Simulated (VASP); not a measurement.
Write the native input for VASP 6.6.1 that does the following.

```
Task                   : single point
Functional             : PBE
Potentials or basis    : VASP PAW PBE potentials, release 64 (H, S)
Cutoff                 : 520 eV
k mesh                 : 6 × 6 × 6
Occupations            : gaussian, width 0.1 eV
Spin                   : no spin polarisation
Dipole correction      : no
Further INCAR settings : ALGO = Normal; EDIFF = 1e-06; NBANDS = 10
```

The structure of HS lies in POSCAR:

```
HS
1.0
   -1.4133522720      1.4328843497      3.5014763830
    1.4133522720     -1.4328843497      3.5014763830
    1.4133522720      1.4328843497     -3.5014763830
H S
1 1
Direct
    0.7371819929      0.7371819929      0.0000000000
    0.9308180071      0.9308180071      0.0000000000
```

One way to write it, as run:

INCAR

```
ALGO     = Normal         # electronic algorithm
EDIFF    = 1E-6           # SCF threshold, eV
ENCUT    = 520            # plane-wave cutoff, eV
GGA      = PE             # functional
ISIF     = 2              # what is computed and relaxed
ISMEAR   = 0              # smearing method
LASPH    = T              # aspherical terms in the spheres
LCHARG   = F              # write CHGCAR
LREAL    = F              # projectors in reciprocal space
LWAVE    = F              # write WAVECAR
NBANDS   = 10             # bands
NELM     = 80             # most SCF steps
PREC     = Accurate       # precision mode
SIGMA    = 0.1            # smearing width, eV
```

KPOINTS

```
k-points
0
Gamma
  6 6 6
```

Potentials or basis: VASP PAW PBE potentials, release 64 (H, S).

Launch:

```bash
$ cat potpaw_PBE.64/H/POTCAR potpaw_PBE.64/S/POTCAR > POTCAR
$ mpirun -np 1 vasp_std > vasp.out
```

Results of the run:

```yaml
Pressure: -0.3 GPa
Largest_force: 0.088 eV/Å
Band_gap_on_the_k_mesh: zero (an odd number of electrons rules out a gap without spin polarisation)
```

Caveat: the k points lie up to 0.40 Å⁻¹ apart, too coarse for converged energies and pressures of a metal; this functional lacks dispersion, which holds the molecules together, so the pressure and a relaxed volume are unreliable; an odd number of electrons without spin polarisation forces a metal; a magnetic or distorted state may lie lower.

Run time: 13 s on 1 thread of AMD EPYC 7R13 Processor (Zen 3), on a shared host, peak memory 0.13 GiB.
